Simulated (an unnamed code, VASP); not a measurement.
## Si: VASP beside the unnamed code

```
Si
1.0
     7.03391   -1.95596    0.02384
     7.03391    1.95596    0.02384
    -0.73829    0.00000    6.17231
Si
8
Cartesian
  0.1377 0.2021 5.3980
  13.1918 0.2021 0.8220
  7.3846 0.2239 4.0611
  5.9449 0.2239 2.1589
  2.9528 -0.5649 0.3624
  10.3767 -0.5649 5.8576
  9.7953 0.1390 3.6491
  3.5342 0.1390 2.5708
```

Change from the starting cell: mode 4 frozen in at -0.558 Å, strain +e along z and -e/2 along x and y -0.0233.

Alike in both runs: task single point; functional PBE; k mesh 10 × 10 × 6; occupations gaussian, width 0.03 eV; no spin polarisation.

|  | VASP | unnamed code |
| --- | --- | --- |
| version | VASP 6.6.1 | unnamed code |
| potentials or method | VASP PAW PBE potentials, release 64 (Si) | scalar-relativistic, plane waves, PAW |
| plane-wave cutoff (eV) | 520 | 420 |
| valence electrons in the cell | 32 | 32 |

The unnamed code gave:

- gap on the k mesh at the Fermi level (eV): 0.32
- least direct gap on the mesh (eV): 0.79
- pressure (GPa): -2.1
- traceless stress, the component that is largest in VASP (GPa): 2.50
- rms of the force components (eV/Å): 0.438

Task: Which values does VASP return?

Result: gap on the k mesh at the Fermi level (eV): 0.31; least direct gap on the mesh (eV): 0.79; pressure (GPa): -2.1; traceless stress, the component that is largest in VASP (GPa): 2.51; rms of the force components (eV/Å): 0.438.

Atom by atom the forces differ by 0.002 eV/Å (rms over components).

Cost of the runs:

|  | VASP | unnamed code |
| --- | --- | --- |
| wall time | not given | 20 s |
| run on | 1 core | 4 threads |
| processor | Intel Xeon 6975P-C (Granite Rapids) | Arm Neoverse V1 |
| launch command | `mpirun -np 1 vasp_std > vasp.out` | `dft run input.yaml --threads 4 --pin off --max-ram 8192MiB --backend cpu --events-out ev --progress --plain --runs-dir out` |

Each run was timed once on a host shared with other jobs, which can slow it. A run may also have computed things that aren't shown. The unnamed code was a development build. These times show the scale of the cost.
